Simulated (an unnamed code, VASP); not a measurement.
Two plane-wave programs on Cs3N

```
CELL_PARAMETERS angstrom
4.47559 0.00000 0.00000
-2.23779 3.87597 0.00000
0.00000 0.00000 11.98719
ATOMIC_POSITIONS crystal
Cs 0.00000 0.00000 0.50000
Cs 0.66667 0.33333 0.14350
Cs 0.66667 0.33333 0.85650
N 0.00000 0.00000 0.00000
```

Change from the starting cell: species swapped into the Tb3Pr type (P-6m2, No. 187).

Alike in both runs: functional PBE; k mesh 4 × 4 × 1; occupations gaussian, width 0.15 eV; no spin polarisation.

The unnamed code relaxed the structure, and its values are those at the end. VASP's run is a single point on that final structure, the one shown.

```csv
,VASP,unnamed code
version,VASP 6.6.1,unnamed code
potentials or method,"VASP PAW PBE potentials, release 64 (Cs_sv, N)","scalar-relativistic, plane waves, PAW"
plane-wave cutoff (eV),600,420
valence electrons in the cell,32,32
```

```csv
,VASP,unnamed code,unnamed code less VASP
gap on the k mesh at the Fermi level (eV),none,none,-
pressure (GPa),0.3,0.3,-0.02
rms of the force components (eV/Å),0.013,0.027,+0.0145
```

A gap of «none» marks a metal or a gap that the smearing closes.

The k mesh is coarse, so the values compare programs but aren't converged. Neither program's run includes spin-orbit coupling.

How long it took:

|  | unnamed code | VASP |
| --- | --- | --- |
| wall time | 7 s | not given |
| run on | 1 thread | 1 core |
| processor | AMD EPYC 9R45 (Zen 5) | Intel Xeon 8259CL |
| launch command | `dft run input.yaml --threads 1 --pin off --max-ram 2560MiB --backend cpu --events-out ev --progress --plain --runs-dir out` | `mpirun -np 1 vasp_std > vasp.out` |

Each run was timed once on a host shared with other jobs, which can slow it. The unnamed code's time covers its whole relaxation, of 11 steps. The unnamed code was a development build. These times show the scale of the cost.
